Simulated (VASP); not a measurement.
# In2GaN3 (I-4m2) in VASP: single point with r2SCAN

Aim: the single point of In2GaN3 with r2SCAN.

Program: VASP 6.6.1. These are calculated values, not measurements. Logs are shortened: lines on timing, memory, paths and dates and some standing lists are left out, and cuts for length are marked.

### 1 The cell of the first run

Symmetry: I-4m2, No. 119, tetragonal system. The conventional cell has a = 3.402 Å, b = 3.402 Å, c = 14.605 Å, α = 90.00°, β = 90.00°, γ = 90.00°. Ga (site symmetry -4m2) has 4 N at 1.99 Å within 2.6 Å. N (site symmetry 2mm) has 2 Ga at 1.99 Å and 2 In at 2.15 Å within 2.6 Å. Within 2.8 Å of N (site symmetry -4m2) lie 4 In at 2.15 Å. In (site symmetry 2mm) has 4 N at 2.15 Å within 2.8 Å.

### 2 Single point, r2SCAN

Contents of POSCAR:

```
In2GaN3
1.0
   -1.7009427086      1.7009427086      7.3026299444
    1.7009427086     -1.7009427086      7.3026299444
    1.7009427086      1.7009427086     -7.3026299444
Ga N In
1 3 2
Direct
    0.0000000000      0.0000000000      0.0000000000
    0.4296274191      0.9296274191      0.5000000000
    0.7500000000      0.2500000000      0.5000000000
    0.0703725809      0.5703725809      0.5000000000
    0.3395418763      0.3395418763      0.0000000000
    0.6604581237      0.6604581237      0.0000000000
```

Contents of INCAR.step1:

```
PREC = Accurate
ENCUT = 520
ISMEAR = -1
SIGMA = 0.02
LREAL = F
LASPH = T
NELM = 80
NBANDS = 36
GGA = PE
ALGO = Normal
EDIFF = 1E-4
LWAVE = T
LCHARG = F
```

Contents of INCAR.step2:

```
PREC = Accurate
ENCUT = 520
EDIFF = 1E-6
ISMEAR = -1
SIGMA = 0.02
LREAL = F
LASPH = T
NELM = 80
ALGO = Normal
ISIF = 2
LWAVE = F
LCHARG = F
METAGGA = R2SCAN
LMIXTAU = T
NBANDS = 36
ISTART = 1
```

Contents of KPOINTS:

```
Automatic mesh
0
Gamma
  10 10 10
```

Potentials or basis: VASP PAW PBE potentials, release 64 (Ga_d, N, In_d).

Started as:

```bash
$ cat potpaw_PBE.64/Ga_d/POTCAR potpaw_PBE.64/N/POTCAR potpaw_PBE.64/In_d/POTCAR > POTCAR
$ cp INCAR.step1 INCAR
$ mpirun -np 1 vasp_std > vasp.out
$ cp INCAR.step2 INCAR
$ mpirun -np 1 vasp_std > vasp.out
```

OUTCAR:

```text
PREC = Accurate
   ENCUT = 520
   EDIFF = 1E-6
   ISMEAR = -1
   LREAL = F
   LASPH = T
   NELM = 80
   ISIF = 2
   METAGGA = R2SCAN
   ISTART = 1

 ion  position               nearest neighbor table
   1  0.000  0.000  0.000-   4 1.99   2 1.99   4 1.99   2 1.99   5 3.36   6 3.36   6 3.36   6 3.36
                             5 3.36   5 3.36   6 3.36   5 3.36
   2  0.430  0.930  0.500-   1 1.99   1 1.99   5 2.15   5 2.15
   3  0.750  0.250  0.500-   5 2.15   6 2.15   5 2.15   6 2.15
   4  0.070  0.570  0.500-   1 1.99   1 1.99   6 2.15   6 2.15
   5  0.340  0.340  0.000-   3 2.15   3 2.15   2 2.15   2 2.15   1 3.36   1 3.36   1 3.36   1 3.36
                             6 3.55   6 3.55   6 3.55   6 3.55
   6  0.660  0.660  0.000-   3 2.15   3 2.15   4 2.15   4 2.15   1 3.36   1 3.36   1 3.36   1 3.36
                             5 3.55   5 3.55   5 3.55   5 3.55

  LATTYP: Found a body centered tetragonal cell.
 ALAT       =     3.4018854172
 C/A-ratio  =     4.2932838993

  Lattice vectors:

 A1 = (  -1.7009427086,   1.7009427086,   7.3026299444)
 A2 = (   1.7009427086,  -1.7009427086,   7.3026299444)
 A3 = (   1.7009427086,   1.7009427086,  -7.3026299444)

Analysis of symmetry for initial positions (statically):
=====================================================================
 Subroutine PRICEL returns:
 Original cell was already a primitive cell.

 Routine SETGRP: Setting up the symmetry group for a
 body centered tetragonal supercell.

 Subroutine GETGRP returns: Found  8 space group operations
 (whereof  8 operations were pure point group operations)
 out of a pool of 16 trial point group operations.

The static configuration has the point symmetry D_2d.

Analysis of symmetry for dynamics (positions and initial velocities):
=====================================================================
 Subroutine PRICEL returns:
 Original cell was already a primitive cell.

 Routine SETGRP: Setting up the symmetry group for a
 body centered tetragonal supercell.

 Subroutine GETGRP returns: Found  8 space group operations
 (whereof  8 operations were pure point group operations)
 out of a pool of 16 trial point group operations.

The dynamic configuration has the point symmetry D_2d.

 Subroutine INISYM returns: Found  8 space group operations
 (whereof  8 operations are pure point group operations),
 and found     1 'primitive' translations

----------------------------------------------------------------------------------------

                                     Primitive cell

  volume of cell :      84.5121

  direct lattice vectors                    reciprocal lattice vectors
    -1.700942709  1.700942709  7.302629944     0.000000000  0.293954639  0.068468484
     1.700942709 -1.700942709  7.302629944     0.293954639  0.000000000  0.068468484
     1.700942709  1.700942709 -7.302629944     0.293954639  0.293954639  0.000000000

  length of vectors
     7.688616020  7.688616020  7.688616020     0.301823232  0.301823232  0.415714637

  position of ions in fractional coordinates (direct lattice)
     0.000000000  0.000000000  0.000000000
     0.429627419  0.929627419  0.500000000
     0.750000000  0.250000000  0.500000000
     0.070372581  0.570372581  0.500000000
     0.339541876  0.339541876  0.000000000
     0.660458124  0.660458124  0.000000000

  ion indices of the primitive-cell ions
   primitive index   ion index
                 1           1
                 2           2
                 3           3
                 4           4
                 5           5
                 6           6

----------------------------------------------------------------------------------------

 KPOINTS: Automatic mesh

Automatic generation of k-mesh.
 Grid dimensions read from file:
 generate k-points for:   10   10   10

 Generating k-lattice:

  Cartesian coordinates                     Fractional coordinates (reciprocal lattice)
     0.000000000  0.029395464  0.006846848     0.100000000 -0.000000000  0.000000000
     0.029395464  0.000000000  0.006846848    -0.000000000  0.100000000  0.000000000
     0.029395464  0.029395464  0.000000000     0.000000000  0.000000000  0.100000000

  Length of vectors
     0.030182323  0.030182323  0.041571464

  Shift w.r.t. Gamma in fractional coordinates (k-lattice)
     0.000000000  0.000000000  0.000000000

 Subroutine IBZKPT returns following result:
 ===========================================

 Found    102 irreducible k-points:

 Following reciprocal coordinates:
            Coordinates               Weight
  0.000000  0.000000  0.000000      1.000000
  0.100000 -0.000000  0.000000      8.000000
  0.200000 -0.000000  0.000000      8.000000
  0.300000 -0.000000  0.000000      8.000000
  0.400000 -0.000000  0.000000      8.000000
  0.500000 -0.000000  0.000000      4.000000
[... 16 lines left out ...]
  0.300000  0.300000  0.000000      8.000000
  0.400000  0.300000  0.000000     16.000000
 [... further k-points ...]
   k-points           NKPTS =    102   k-points in BZ     NKDIM =    102   number of bands    NBANDS=     36
   number of dos      NEDOS =    301   number of ions     NIONS =      6
   total plane-waves  NPLWV = 216000
   dimension x,y,z NGX =    60 NGY =   60 NGZ =   60
   dimension x,y,z NGXF=   120 NGYF=  120 NGZF=  120
   ions per type =               1   3   2
   NGX,Y,Z   is equivalent  to a cutoff of  12.97, 12.97, 12.97 a.u.
   NGXF,Y,Z  is equivalent  to a cutoff of  25.95, 25.95, 25.95 a.u.
 SYSTEM =  unknown system
   PREC   = accura    normal or accurate (medium, high low for compatibility)
   ISTART =      1    job   : 0-new  1-cont  2-samecut
   ICHARG =      0    charge: 1-file 2-atom 10-const
   ISPIN  =      1    spin polarized calculation?
   LNONCOLLINEAR =      F non collinear calculations
   LSORBIT =      F    spin-orbit coupling
   LASPH  =      T    aspherical Exc in radial PAW
   ENCUT  =  520.0 eV  38.22 Ry    6.18 a.u.  14.30 14.30 14.30*2*pi/ulx,y,z
   NELM   =     80;   NELMIN=  2; NELMDL=  0     # of ELM steps
   EDIFF  = 0.1E-05   stopping-criterion for ELM
   LREAL  =      F    real-space projection
[... 7 lines left out ...]
   TEBEG  =    0.0;   TEEND  =   0.0 temperature during run
   PSTRESS=    0.0 pullay stress
   NELECT =      54.0000    total number of electrons
   NUPDOWN=      -1.0000    fix difference up-down
   EMIN   =  10.00;   EMAX   =-10.00  energy-range for DOS
   EFERMI =   0.00;   METHOD = LEGACY
   ISMEAR =    -1;   SIGMA  =   0.02  broadening in eV -4-tet -1-fermi 0-gaus
   EFERMI_NEDOS =   21; number of points for ismear=-14 and -15
   IALGO  =     38    algorithm
   IMIX   =      4    mixing-type and parameters
     AMIX     =   0.40;   BMIX     =  1.00
     AMIX_MAG =   1.60;   BMIX_MAG =  1.00
  volume/ion in A,a.u.               =      14.09        95.05
  Fermi-wavevector in a.u.,A,eV,Ry     =   1.410046  2.664600 27.051497  1.988229
  Thomas-Fermi vector in A             =   2.532040
   LORBIT       =      0    0 simple, 1 ext, 2 COOP (PROOUT), +10 PAW based schemes
   METAGGA = R2SCAN    functional components
   LHFCALC =     F    Hartree Fock is set to
   AEXX    =    0.0000 exact exchange contribution
   IVDW    =     0    specifies the selected vdW correction
   LEPSILON=     F    determine dielectric tensor
   LRPA    =     F    only Hartree local field effects (RPA)
 non-spin polarized calculation
  energy-cutoff  :      520.00
  volume of cell :       84.51
 maximum number of plane-waves:      2295
 NGX is ok and might be reduce to    60
   NGX = 29   NGY = 29   NGZ = 29

 number of electron      54.0000005 magnetization

 Free energy of the ion-electron system (eV)
  ---------------------------------------------------
  ext. energy  EPLUGINS =         0.00000000
  ---------------------------------------------------
  free energy    TOTEN  =       -85.45781350 eV

  energy without entropy =      -85.45781318  energy(sigma->0) =      -85.45781334

 E-fermi :   6.2812     XC(G=0): -11.7953

 val. band max:        6.0951168376   @ k =   0.0000   0.0000   0.0000
 cond. band min:       6.4377898314   @ k =   0.0000   0.0000   0.0000
 fundamental gap:      0.3426729938
 Fermi energy:         6.2811805153

 k-point     1 :       0.0000    0.0000    0.0000
  band No.  band energies     occupation
      1      -9.8831      2.00000
      2      -9.5083      2.00000
      3      -9.4285      2.00000
      4      -7.9140      2.00000
      5      -7.9140      2.00000
      6      -7.8887      2.00000
[... 28 lines left out ...]
     35      16.3903      0.00000
     36      16.4690      0.00000

 k-point     2 :       0.1000   -0.0000    0.0000
  band No.  band energies     occupation
      1      -9.8491      2.00000
      2      -9.5074      2.00000
      3      -9.4300      2.00000
      4      -7.9086      2.00000
      5      -7.8856      2.00000
      6      -7.8677      2.00000
[... 28 lines left out ...]
     35      16.5012      0.00000
     36      16.5090      0.00000

 k-point     3 :       0.2000   -0.0000    0.0000
  band No.  band energies     occupation
      1      -9.7701      2.00000
      2      -9.5091      2.00000
      3      -9.4356      2.00000
      4      -7.8956      2.00000
      5      -7.8424      2.00000
      6      -7.8033      2.00000
[... 28 lines left out ...]
     35      16.3636      0.00000
     36      16.7358      0.00000
[... 742 lines left out ...]
 k-point    23 :       0.3000    0.3000    0.0000
  band No.  band energies     occupation
      1      -9.5729      2.00000
      2      -9.5288      2.00000
      3      -9.4606      2.00000
      4      -7.8305      2.00000
      5      -7.7744      2.00000
      6      -7.7173      2.00000
[... 28 lines left out ...]
     35      15.4307      0.00000
     36      15.8401      0.00000

 k-point    24 :       0.4000    0.3000    0.0000
  band No.  band energies     occupation
      1      -9.5513      2.00000
      2      -9.5368      2.00000
      3      -9.4667      2.00000
      4      -7.8121      2.00000
      5      -7.7674      2.00000
      6      -7.7321      2.00000
[... 28 lines left out ...]
     35      15.2814      0.00000
     36      16.2114      0.00000

 [... further k-points ...]

------------------------ aborting loop because EDIFF is reached ----------------------------------------

  FORCE on cell =-STRESS in cart. coord.  units (eV):
  Direction    XX          YY          ZZ          XY          YZ          ZX
  --------------------------------------------------------------------------------------
  -------------------------------------------------------------------------------------
  Total        0.3092470      0.3092470      0.2969031      0.0000000      0.0000000      0.0000000
  in kB        5.8626964      5.8626964      5.6286808      0.0000000      0.0000000      0.0000000
  external PRESSURE =       5.7846912 kB  Pullay stress =       0.0000000 kB

 VOLUME and BASIS-vectors are now :
 -----------------------------------------------------------------------------
  energy-cutoff  :      520.00
  volume of cell :       84.51
      direct lattice vectors                 reciprocal lattice vectors
    -1.700942709  1.700942709  7.302629944     0.000000000  0.293954639  0.068468484
     1.700942709 -1.700942709  7.302629944     0.293954639  0.000000000  0.068468484
     1.700942709  1.700942709 -7.302629944     0.293954639  0.293954639  0.000000000

 POSITION                                       TOTAL-FORCE (eV/Angst)
 -----------------------------------------------------------------------------------
      0.00000      0.00000      0.00000         0.000000     -0.000000     -0.000000
      1.70094     -0.00000      6.27482        -0.000000      0.000000     -0.022424
     -0.00000      1.70094      3.65131         0.000000     -0.000000     -0.000000
      1.70094      0.00000      1.02781        -0.000000      0.000000      0.022424
      0.00000      0.00000      4.95910         0.000000     -0.000000      0.007268
      0.00000      0.00000      9.64616         0.000000     -0.000000     -0.007268
 -----------------------------------------------------------------------------------
    total drift:                               -0.000008      0.000008      0.000000

  FREE ENERGIE OF THE ION-ELECTRON SYSTEM (eV)
  ---------------------------------------------------
  free  energy   TOTEN  =       -85.4578135038 eV

  energy  without entropy=      -85.4578131840  energy(sigma->0) =      -85.45781334
```

Wall time 55 min (1 thread of Intel Xeon Platinum 8488C (Sapphire Rapids), shared host); peak memory 0.73 GiB.

What came out:

* Free energy: -85.4578 eV
* Pressure: 0.6 GPa
* Largest force: 0.022 eV/Å
* Band gap on the k mesh: 0.34 eV

Forces on the atoms (eV/Å):
```
Ga   0.000  0.000  0.000
N    0.000  0.000 -0.022
N    0.000  0.000  0.000
N    0.000  0.000  0.022
In   0.000  0.000  0.007
In   0.000  0.000 -0.007
```

Caveat: semilocal functionals underestimate gaps, and a narrow one can read as zero; the PAW data sets were made with another functional, which shifts forces and pressure a little; spin-orbit coupling is left out, which moves the levels of the heavy elements. A k mesh can miss the band edges.
